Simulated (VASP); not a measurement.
Here is a VASP 6.6.1 calculation.

Contents of INCAR:

```
PREC     = Accurate       # precision mode
ENCUT    = 520            # plane-wave cutoff, eV
EDIFF    = 1E-7           # SCF threshold, eV
ISMEAR   = 1              # smearing method
SIGMA    = 0.1            # smearing width, eV
LREAL    = F              # projectors in reciprocal space
LASPH    = T              # aspherical terms in the spheres
NELM     = 120            # most SCF steps
ALGO     = Normal         # electronic algorithm
ISIF     = 2              # what is computed and relaxed
LWAVE    = F              # write WAVECAR
LCHARG   = F              # write CHGCAR
LDIPOL   = T            
IDIPOL   = 3            
DIPOL    = 0.5 0.5 0.530
GGA      = PE             # functional
IVDW     = 12             # dispersion correction
IBRION   = 2              # ionic algorithm
NSW      = 80             # ionic steps
EDIFFG   = -0.02          # ionic threshold
GGA_COMPAT= F            
NELMIN   = 4            
NELMDL   = -8
```

Contents of KPOINTS:

```
Automatic mesh
0
Gamma
  12 12 1
```

File POSCAR:

```
Hf3SiC
1.0
    3.0912746496      0.0000000000      0.0000000000
   -1.5456373248      2.6771223766      0.0000000000
    0.0000000000      0.0000000000     21.9067976069
Hf Si C
3 1 1
Selective dynamics
Direct
    0.6666666667      0.3333333333      0.3195355216  F F F
    0.3333333333      0.6666666667      0.4296707167  T T T
    0.6666666667      0.3333333333      0.5479842580  T T T
    0.6666666667      0.3333333333      0.6748668401  T T T
    0.0000000000      1.0000000000      0.6782927005  T T T
```

Potentials or basis: VASP PAW PBE potentials, release 64 (Hf_pv, Si, C).

Run with:

```console
$ cat potpaw_PBE.64/Hf_pv/POTCAR potpaw_PBE.64/Si/POTCAR potpaw_PBE.64/C/POTCAR > POTCAR
$ mpirun -np 1 vasp_std > vasp.out
```

(1) Predict the energy gained by relaxing.

(2) What does it give for the band gap on the k mesh?

(3) Predict the dispersion energy per atom.

## Answers

(1) 0.1 meV/atom.

(2) zero (bands 19 and 20 overlap by 0.90 eV).

(3) -0.307 eV.

Caveat: spin-orbit coupling is left out, which moves the levels of the heavy elements.

The PBE+D3(BJ) relaxation behind this (5 atoms in its input) took 17 min on one MPI rank of Intel Xeon 8259CL. The host was shared with other jobs, which can slow a run.
